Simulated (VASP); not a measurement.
## AlCo: single point with PBE

The system is AlCo, a slab with vacuum.

```
Co Al
1.0
     2.85282    0.00000    0.00000
     0.00000    4.03450    0.00000
     0.00000    0.00000   20.03450
Co Al
3 3
Direct
  0.75000 0.25000 0.40305
  0.75000 0.75000 0.50000
  0.75000 0.25000 0.59695
  0.25000 0.75000 0.39530
  0.25000 0.25000 0.50000
  0.25000 0.75000 0.60470
```

```
Program             : VASP 6.6.1
Task                : single point
Functional          : PBE
Potentials or basis : VASP PAW PBE potentials, release 64 (Co, Al)
Cutoff              : 520 eV
k mesh              : 13 × 9 × 1
Occupations         : fermi-dirac, width 0.1 eV
Spin                : no spin polarisation
```

```yaml
Largest_force: 0.015 eV/Å
Band_gap_on_the_k_mesh: zero (bands 18 and 19 overlap by 0.99 eV)
```

Forces in eV/Å, atoms in the order of the input:
```
Co   0.000  0.000 -0.010
Co   0.000  0.000  0.000
Co   0.000  0.000  0.010
Al   0.000  0.000  0.015
Al   0.000  0.000  0.000
Al   0.000  0.000 -0.015
```

Levels at points of the mesh, in eV from the Fermi level:
```tsv
k point	band 14	band 15	band 16	band 17	band 18	band 19	band 20	band 21	band 22	band 23
(0.00, 0.00, 0.00)	-0.63	-0.56	-0.49	-0.42	-0.41	-0.32	-0.26	1.89	3.52	3.95
```

Wall time 6.7 min on 1 thread of AMD EPYC 9R14 (Zen 4), with other jobs on the host, peak memory 0.39 GiB.

Caveat: the run has no spin polarisation. Spin polarisation is off, so any magnetic state and its effect on volume and gap are missing.
